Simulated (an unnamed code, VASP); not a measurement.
**Two plane-wave programs on BaTiO3**

```
Ba Ti O
1.0
     3.92296    0.03074   -0.03460
     0.03074    3.99953   -0.00785
    -0.03460   -0.00785    3.98297
Ba Ti O
1 1 3
Cartesian
  0.0464 0.0552 -0.0126
  1.9005 1.9574 1.7941
  1.8795 1.9762 -0.0298
  1.9480 0.0171 2.0120
  0.1043 2.0278 2.1471
```

Change from the starting cell: all atoms moved at random (sigma 0.1 Å a component), cell strained at random (sigma 0.01).

Alike in both runs: task single point; functional r2SCAN; k mesh 8 × 8 × 8; occupations gaussian, width 0.05 eV; no spin polarisation.

|  | VASP | unnamed code |
| --- | --- | --- |
| version | VASP 6.6.1 | unnamed code |
| potentials or method | VASP PAW PBE potentials, release 64 (Ba_sv, Ti_sv, O) | scalar-relativistic, plane waves, PAW |
| plane-wave cutoff (eV) | 520 | 500 |
| valence electrons in the cell | 40 | 40 |

VASP gave:

```
gap on the k mesh at the Fermi level (eV)                     : 2.63
least direct gap on the mesh (eV)                             : 3.06
pressure (GPa)                                                : 10.0
traceless stress, the component that is largest in VASP (GPa) : 3.45
rms of the force components (eV/Å)                            : 0.826
```

Estimate the unnamed code's values.

gap on the k mesh at the Fermi level (eV): 2.66; least direct gap on the mesh (eV): 3.05; pressure (GPa): 7.7; traceless stress, the component that is largest in VASP (GPa): 3.50; rms of the force components (eV/Å): 0.788.

VASP's potentials were made for PBE, not for r2SCAN. Atom by atom the forces differ by 0.077 eV/Å (rms over components). The functional is the same, so the differences come from potentials, cutoffs and numerics.

Neither program's run includes spin-orbit coupling.

Time and hardware:

- unnamed code: 54 s of wall time on 2 threads of an Arm Neoverse V2, started by `dft run input.yaml --threads 2 --pin off --max-ram 5120MiB --backend cpu --events-out ev --progress --plain --runs-dir out`.

Each time is that of a single run on a shared host, so it is rough. A time includes anything else that the run computed. The unnamed code was a development build.
